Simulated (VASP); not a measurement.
# Pd (Fm-3m) in VASP: relaxation of cell and atoms with PBE

Aim: the relaxation of cell and atoms of Pd with PBE.

All numbers are computed with VASP 6.6.1; they aren't measurements. Logs are shortened: lines on timing, memory, paths and dates and some standing lists are left out, and cuts for length are marked.

## Step 1: The cell of the first run

Symmetry: Fm-3m, No. 225, cubic system. The conventional cell has a = 3.890 Å, b = 3.890 Å, c = 3.890 Å, α = 90.00°, β = 90.00°, γ = 90.00°. Pd (site symmetry m-3m) has 12 Pd at 2.75 Å within 3.6 Å.

## Step 2: Relaxation of cell and atoms, PBE

INCAR

```
SYSTEM = Pd
PREC = Accurate
ENCUT = 500
EDIFF = 1E-7
ISMEAR = 0
SIGMA = 0.1
LREAL = .FALSE.
LASPH = .TRUE.
NELM = 120
ALGO = Normal
ISIF = 3
LWAVE = .FALSE.
LCHARG = .FALSE.
GGA = PE
IBRION = 2
NSW = 80
EDIFFG = -0.003
GGA_COMPAT = .FALSE.
NELMIN = 4
```

KPOINTS

```
regular mesh
0
G
  56 56 56
  0 0 0
```

POSCAR

```
Pd
1.0
    0.0000000000      1.9450000000      1.9450000000
    1.9450000000      0.0000000000      1.9450000000
    1.9450000000      1.9450000000      0.0000000000
Pd
1
Direct
    0.0000000000      0.0000000000      0.0000000000
```

Potentials or basis: VASP PAW PBE potentials, release 64 (Pd).

Started as:

```sh
$ cat potpaw_PBE.64/Pd/POTCAR > POTCAR
$ mpirun -np 1 vasp_std > vasp.out
```

OUTCAR:

```text
SYSTEM = Pd
   PREC = Accurate
   ENCUT = 500
   EDIFF = 1E-7
   ISMEAR = 0
   LREAL = .FALSE.
   LASPH = .TRUE.
   NELM = 120
   ISIF = 3
   GGA = PE
   IBRION = 2
   NSW = 80
   EDIFFG = -0.003
   NELMIN = 4

 ion  position               nearest neighbor table
   1  0.000  0.000  0.000-

  LATTYP: Found a face centered cubic cell.
 ALAT       =     3.8900000000

  Lattice vectors:

 A1 = (   0.0000000000,   1.9450000000,   1.9450000000)
 A2 = (   1.9450000000,   0.0000000000,   1.9450000000)
 A3 = (   1.9450000000,   1.9450000000,   0.0000000000)

Analysis of symmetry for initial positions (statically):
=====================================================================
 Subroutine PRICEL returns:
 Original cell was already a primitive cell.

 Routine SETGRP: Setting up the symmetry group for a
 face centered cubic supercell.

 Subroutine GETGRP returns: Found 48 space group operations
 (whereof 48 operations were pure point group operations)
 out of a pool of 48 trial point group operations.

The static configuration has the point symmetry O_h .

Analysis of symmetry for dynamics (positions and initial velocities):
=====================================================================
 Subroutine PRICEL returns:
 Original cell was already a primitive cell.

 Routine SETGRP: Setting up the symmetry group for a
 face centered cubic supercell.

 Subroutine GETGRP returns: Found 48 space group operations
 (whereof 48 operations were pure point group operations)
 out of a pool of 48 trial point group operations.

The dynamic configuration has the point symmetry O_h .

 Subroutine INISYM returns: Found 48 space group operations
 (whereof 48 operations are pure point group operations),
 and found     1 'primitive' translations

----------------------------------------------------------------------------------------

                                     Primitive cell

  volume of cell :      14.7160

  direct lattice vectors                    reciprocal lattice vectors
     0.000000000  1.945000000  1.945000000    -0.257069409  0.257069409  0.257069409
     1.945000000  0.000000000  1.945000000     0.257069409 -0.257069409  0.257069409
     1.945000000  1.945000000  0.000000000     0.257069409  0.257069409 -0.257069409

  length of vectors
     2.750645379  2.750645379  2.750645379     0.445257277  0.445257277  0.445257277

  position of ions in fractional coordinates (direct lattice)
     0.000000000  0.000000000  0.000000000

  ion indices of the primitive-cell ions
   primitive index   ion index
                 1           1

----------------------------------------------------------------------------------------

 KPOINTS: regular mesh

Automatic generation of k-mesh.
 Grid dimensions read from file:
 generate k-points for:   56   56   56

 Generating k-lattice:

  Cartesian coordinates                     Fractional coordinates (reciprocal lattice)
    -0.004590525  0.004590525  0.004590525     0.017857143  0.000000000  0.000000000
     0.004590525 -0.004590525  0.004590525     0.000000000  0.017857143  0.000000000
     0.004590525  0.004590525 -0.004590525     0.000000000  0.000000000  0.017857143

  Length of vectors
     0.007951023  0.007951023  0.007951023

  Shift w.r.t. Gamma in fractional coordinates (k-lattice)
     0.000000000  0.000000000  0.000000000

 Subroutine IBZKPT returns following result:
 ===========================================

 Found   4285 irreducible k-points:

 Following reciprocal coordinates:
            Coordinates               Weight
  0.000000  0.000000  0.000000      1.000000
  0.017857  0.000000  0.000000      8.000000
  0.035714  0.000000  0.000000      8.000000
  0.053571  0.000000  0.000000      8.000000
  0.071429  0.000000  0.000000      8.000000
  0.089286  0.000000  0.000000      8.000000
[... 16 lines left out ...]
  0.392857  0.000000  0.000000      8.000000
  0.410714  0.000000  0.000000      8.000000
 [... further k-points ...]
   k-points           NKPTS =   4285   k-points in BZ     NKDIM =   4285   number of bands    NBANDS=      9
   number of dos      NEDOS =    301   number of ions     NIONS =      1
   total plane-waves  NPLWV =   8000
   dimension x,y,z NGX =    20 NGY =   20 NGZ =   20
   dimension x,y,z NGXF=    40 NGYF=   40 NGZF=   40
   ions per type =               1
   NGX,Y,Z   is equivalent  to a cutoff of  12.09, 12.09, 12.09 a.u.
   NGXF,Y,Z  is equivalent  to a cutoff of  24.18, 24.18, 24.18 a.u.
 SYSTEM =  Pd
   PREC   = accura    normal or accurate (medium, high low for compatibility)
   ISTART =      0    job   : 0-new  1-cont  2-samecut
   ICHARG =      2    charge: 1-file 2-atom 10-const
   ISPIN  =      1    spin polarized calculation?
   LNONCOLLINEAR =      F non collinear calculations
   LSORBIT =      F    spin-orbit coupling
   LASPH  =      T    aspherical Exc in radial PAW
   ENCUT  =  500.0 eV  36.75 Ry    6.06 a.u.   5.02  5.02  5.02*2*pi/ulx,y,z
   NELM   =    120;   NELMIN=  4; NELMDL= -5     # of ELM steps
   EDIFF  = 0.1E-06   stopping-criterion for ELM
   LREAL  =      F    real-space projection
   EDIFFG = -.3E-02   stopping-criterion for IOM
   NSW    =     80    number of steps for IOM
   IBRION =      2    ionic relax: 0-MD 1-quasi-New 2-CG
   NFREE  =      1    steps in history (QN), initial steepest desc. (CG)
   ISIF   =      3    stress and relaxation
   ISYM   =      2    0-nonsym 1-usesym 2-fastsym
   POTIM  = 0.5000    time-step for ionic-motion
   TEBEG  =    0.0;   TEEND  =   0.0 temperature during run
   PSTRESS=    0.0 pullay stress
   NELECT =      10.0000    total number of electrons
   NUPDOWN=      -1.0000    fix difference up-down
   EMIN   =  10.00;   EMAX   =-10.00  energy-range for DOS
   EFERMI =   0.00;   METHOD = LEGACY
   ISMEAR =     0;   SIGMA  =   0.10  broadening in eV -4-tet -1-fermi 0-gaus
   EFERMI_NEDOS =   21; number of points for ismear=-14 and -15
   IALGO  =     38    algorithm
   IMIX   =      4    mixing-type and parameters
     AMIX     =   0.40;   BMIX     =  1.00
     AMIX_MAG =   1.60;   BMIX_MAG =  1.00
  volume/ion in A,a.u.               =      14.72        99.31
  Fermi-wavevector in a.u.,A,eV,Ry     =   1.439280  2.719844 28.184827  2.071526
  Thomas-Fermi vector in A             =   2.558153
   LORBIT       =      0    0 simple, 1 ext, 2 COOP (PROOUT), +10 PAW based schemes
   GGA     = PE    functional components
   LHFCALC =     F    Hartree Fock is set to
   AEXX    =    0.0000 exact exchange contribution
   IVDW    =     0    specifies the selected vdW correction
   LEPSILON=     F    determine dielectric tensor
   LRPA    =     F    only Hartree local field effects (RPA)
 conjugate gradient relaxation of ions
 non-spin polarized calculation
 Gauss-broadening in eV      SIGMA  =   0.10
  energy-cutoff  :      500.00
  volume of cell :       14.72
 maximum number of plane-waves:       388
   NGX =  9   NGY =  9   NGZ =  9

--------------------------------------- Ionic step        1  -------------------------------------------

 number of electron      10.0000000 magnetization

 Free energy of the ion-electron system (eV)
  ---------------------------------------------------
  ext. energy  EPLUGINS =         0.00000000
  ---------------------------------------------------
  free energy    TOTEN  =        -5.20981148 eV

  energy without entropy =       -5.19747757  energy(sigma->0) =       -5.20364452

------------------------ aborting loop because EDIFF is reached ----------------------------------------

  FORCE on cell =-STRESS in cart. coord.  units (eV):
  Direction    XX          YY          ZZ          XY          YZ          ZX
  --------------------------------------------------------------------------------------
  -------------------------------------------------------------------------------------
  Total        0.6695466      0.6695466      0.6695466      0.0000000      0.0000000      0.0000000
  in kB       72.8958168     72.8958168     72.8958168      0.0000000      0.0000000      0.0000000
  external PRESSURE =      72.8958168 kB  Pullay stress =       0.0000000 kB
[... 86 lines left out ...]
  FREE ENERGIE OF THE ION-ELECTRON SYSTEM (eV)
  ---------------------------------------------------
  free  energy   TOTEN  =        -5.2225793383 eV

  energy  without entropy=       -5.2095364282  energy(sigma->0) =       -5.21605788

[... ionic steps 4 to 13 ...]

--------------------------------------- Ionic step       14  -------------------------------------------

 number of electron       9.9999995 magnetization

------------------------ aborting loop because EDIFF is reached ----------------------------------------

  FORCE on cell =-STRESS in cart. coord.  units (eV):
  Direction    XX          YY          ZZ          XY          YZ          ZX
  --------------------------------------------------------------------------------------
  -------------------------------------------------------------------------------------
  Total        0.0042122      0.0042122      0.0042122     -0.0000000      0.0000000      0.0000000
  in kB        0.4410988      0.4410988      0.4410988     -0.0000000      0.0000000      0.0000000
  external PRESSURE =       0.4410988 kB  Pullay stress =       0.0000000 kB
[... 55 lines left out ...]
  energy  without entropy=       -5.2095510199  energy(sigma->0) =       -5.21606624

--------------------------------------- Ionic step       16  -------------------------------------------

 number of electron       9.9999995 magnetization

 Free energy of the ion-electron system (eV)
  ---------------------------------------------------
  ext. energy  EPLUGINS =         0.00000000
  ---------------------------------------------------
  free energy    TOTEN  =        -5.22258160 eV

  energy without entropy =       -5.20954999  energy(sigma->0) =       -5.21606579

 E-fermi :   9.1732     XC(G=0): -12.9570

 val. band max:        9.1725395263   @ k =  -0.4286   0.3393   0.0357
 cond. band min:       9.1732251826   @ k =   0.4821   0.3929   0.0536
 fundamental gap:      0.0006856563
 Fermi energy:         9.1732019311

 k-point     1 :       0.0000    0.0000    0.0000
  band No.  band energies     occupation
      1       2.3170      2.00000
      2       6.4998      2.00000
      3       6.4998      2.00000
      4       6.4998      2.00000
      5       8.0162      2.00000
      6       8.0162      2.00000
      7      26.3444      0.00000
      8      30.9134      0.00000
      9      30.9134      0.00000
[... 265 lines left out ...]
 k-point    24 :       0.4107    0.0000    0.0000
  band No.  band energies     occupation
      1       4.2078      2.00000
      2       6.5194      2.00000
      3       6.5194      2.00000
      4       8.9639      1.99692
      5       8.9639      1.99692
      6       9.1396      1.36493
      7      17.7447      0.00000
      8      25.9691      0.00000
      9      30.4317      0.00000

 [... further k-points ...]

------------------------ aborting loop because EDIFF is reached ----------------------------------------

  FORCE on cell =-STRESS in cart. coord.  units (eV):
  Direction    XX          YY          ZZ          XY          YZ          ZX
  --------------------------------------------------------------------------------------
  -------------------------------------------------------------------------------------
  Total        0.0027243      0.0027243      0.0027243      0.0000000      0.0000000     -0.0000000
  in kB        0.2852633      0.2852633      0.2852633      0.0000000      0.0000000     -0.0000000
  external PRESSURE =       0.2852633 kB  Pullay stress =       0.0000000 kB
[... 16 lines left out ...]
  FREE ENERGIE OF THE ION-ELECTRON SYSTEM (eV)
  ---------------------------------------------------
  free  energy   TOTEN  =        -5.2225815961 eV

  energy  without entropy=       -5.2095499913  energy(sigma->0) =       -5.21606579

 reached required accuracy - stopping structural energy minimisation
```

It took 54 min on 1 thread of Oxide Virtual Turin-like, shared host; peak memory 0.73 GiB.

What came out:

| Property | Result |
| --- | --- |
| Free energy | -5.2226 eV |
| Relaxed volume | 15.30 Å³/atom |
| Relaxed cell | a = 2.787 Å, b = 2.787 Å, c = 2.787 Å, α = 60.00°, β = 60.00°, γ = 60.00° |
| Space group after relaxing (to 0.1 Å) | Fm-3m (No. 225) |
| Energy gained by relaxing | 12.8 meV/atom |
| Ionic steps | 16 |
| Pressure after relaxing | 0.0 GPa |
| Band gap on the k mesh | zero (bands 5 and 6 overlap by 1.49 eV) |

The path:
| step | energy change (eV) | largest force (eV/Å) | pressure (GPa) | volume (Å³) |
| --- | --- | --- | --- | --- |
| 1 | 0.0000 | 0.0000 | 7.29 | 14.72 |
| 2 | 0.0109 | 0.0000 | -8.05 | 16.19 |
| 3 | -0.0128 | 0.0000 | -0.07 | 15.31 |
| 4 | -0.0128 | 0.0000 | 0.05 | 15.30 |
| 5 | -0.0128 | 0.0000 | 0.05 | 15.30 |
| 6 | -0.0128 | 0.0000 | 0.05 | 15.30 |
| 7 | -0.0128 | 0.0000 | 0.05 | 15.30 |
| 8 | -0.0128 | 0.0000 | 0.05 | 15.30 |
| 9 | -0.0128 | 0.0000 | 0.05 | 15.30 |
| 10 | -0.0128 | 0.0000 | 0.05 | 15.30 |
| 11 | -0.0128 | 0.0000 | 0.05 | 15.30 |
| 12 | -0.0128 | 0.0000 | 0.05 | 15.30 |
| 13 | -0.0128 | 0.0000 | 0.05 | 15.30 |
| 14 | -0.0128 | 0.0000 | 0.04 | 15.30 |
| 15 | -0.0128 | 0.0000 | 0.04 | 15.30 |
| 16 | -0.0128 | 0.0000 | 0.03 | 15.30 |

Final structure:
```xyz
1
Lattice="0.0000 1.9704 1.9704 1.9704 0.0000 1.9704 1.9704 1.9704 0.0000" Properties=species:S:1:pos:R:3 pbc="T T T"
Pd    0.0000    0.0000    0.0000
```
